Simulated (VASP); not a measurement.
A run of VASP 6.6.1 is set up as follows.

The input INCAR:

```
SYSTEM = AlGaAs2
PREC = Accurate ; ENCUT = 500
EDIFF = 1E-6 ; ISMEAR = 0
SIGMA = 0.1 ; LREAL = .FALSE.
LASPH = .TRUE. ; NELM = 120
ALGO = Normal ; ISIF = 2
LWAVE = .FALSE. ; LCHARG = .FALSE.
GGA = PE ; NBANDS = 21
GGA_COMPAT = .FALSE.
```

Contents of KPOINTS:

```
regular mesh
0
G
  4 4 4
  0 0 0
```

File POSCAR:

```
AlGaAs2
1.0
    4.0791029687      0.0000000000      0.0000000000
    0.0000000000      4.0791029687      0.0000000000
    0.0000000000      0.0000000000      5.6721091306
Al Ga As
1 1 2
Direct
    0.5000000000      0.5000000000      0.5000000000
    0.0000000000      0.0000000000      0.0000000000
    0.5000000000      0.0000000000      0.2519632647
    0.0000000000      0.5000000000      0.7480367353
```

Potentials or basis: VASP PAW PBE potentials, release 64 (Al, Ga_d, As).

Run with:

```console
$ cat potpaw_PBE.64/Al/POTCAR potpaw_PBE.64/Ga_d/POTCAR potpaw_PBE.64/As/POTCAR > POTCAR
$ mpirun -np 1 vasp_std > vasp.out
```

Q: Estimate the pressure.

A: 0.2 GPa.

Q: Predict the largest force.

A: 0.005 eV/Å.

Forces in eV/Å, atoms in the order of the input:
```
Al   0.000  0.000  0.000
Ga   0.000  0.000  0.000
As   0.000  0.000  0.005
As   0.000  0.000 -0.005
```

The PBE single point behind this (4 atoms in its input) took 33 s of wall time on one MPI rank of Intel Xeon 8481C. The host was shared with other jobs, which can slow a run.
